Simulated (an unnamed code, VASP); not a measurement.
# InGaP2: VASP beside the unnamed code

The input INCAR:

```
PREC = Accurate
ENCUT = 520
EDIFF = 1E-6
ISMEAR = -1
SIGMA = 0.02
LREAL = F
LASPH = T
NELM = 100
ALGO = Normal
ISIF = 2
LWAVE = F
LCHARG = F
GGA = PE
NBANDS = 26
```

File KPOINTS:

```
Automatic mesh
0
Gamma
  6 6 4
```

POSCAR

```
InGaP2
1.0
    3.9422630979      0.0000000000      0.0000000000
    0.0000000000      4.0043302162      0.0000000000
    0.0000000000      0.0000000000      5.7125965219
Ga P In
1 2 1
Direct
    0.0000000000      0.0000000000      0.0009509727
    0.0000000000      0.5000000000      0.2272948026
    0.5000000000      0.0000000000      0.7703511209
    0.5000000000      0.5000000000      0.5014031038
```

Input for the unnamed code:

```yaml
crystal:
  lattice:
    - [3.9422630979, 0.0, 0.0]
    - [0.0, 4.0043302162, 0.0]
    - [0.0, 0.0, 5.7125965219]
  atoms:
    - { symbol: Ga, position: [0.0, 0.0, 0.0009509727] }
    - { symbol: P, position: [0.0, 0.5, 0.2272948026] }
    - { symbol: In, position: [0.5, 0.5, 0.5014031038] }
    - { symbol: P, position: [0.5, 0.0, 0.7703511209] }
kpoints:
  mp_grid: { grid: [6, 6, 4] }
  band_path:
    path:
      - [0.0, 0.0, 0.0]
      - [0.0, 0.5, 0.0]
      - [0.5, 0.5, 0.0]
      - [0.0, 0.0, 0.5]
      - [0.0, 0.5, 0.5]
      - [0.5, 0.5, 0.5]
    npoints: 1
hamiltonian:
  xc: pbe
scf:
  occupations: { method: fermi_dirac, width: 0.02 }
  n_extra_bands: 5
output:
  forces: true
  stress: true
  eigenvalues: true
  write_density: true
  write_potential: true
  elf: true
  volumetric_format: npy
```

Change from the starting cell: uniaxial_x strain -1.6%.

Alike in both runs: task single point; functional PBE; k mesh 6 × 6 × 4; occupations fermi-dirac, width 0.02 eV; no spin polarisation.

```csv
,VASP,unnamed code
version,VASP 6.6.1,unnamed code
potentials or method,"VASP PAW PBE potentials, release 64 (Ga_d, P, In_d)","plane waves, PAW"
plane-wave cutoff (eV),520,420
valence electrons in the cell,36,36
```

|  | VASP | unnamed code | unnamed code less VASP |
| --- | --- | --- | --- |
| gap on the k mesh at the Fermi level (eV) | 0.94 | 0.94 | +0.004 |
| pressure (GPa) | 3.2 | 3.2 | +0.06 |
| rms of the force components (eV/Å) | 0.007 | 0.006 | -0.0010 |

Run times:

|  | VASP | unnamed code |
| --- | --- | --- |
| wall time | not given | 7.2 s |
| run on | 1 core | 4 threads |
| processor | AMD EPYC 9R45 (Zen 5) | not recorded |
| launch command | `mpirun -np 1 vasp_std > vasp.out` | `dft run input.yaml --threads 4 --pin off --max-ram 3686MiB --backend cpu --events-out ev --progress --plain --runs-dir out` |

Each time is that of a single run on a host shared with other jobs, which can slow it. A time includes anything else that the run computed. The unnamed code was a development build.
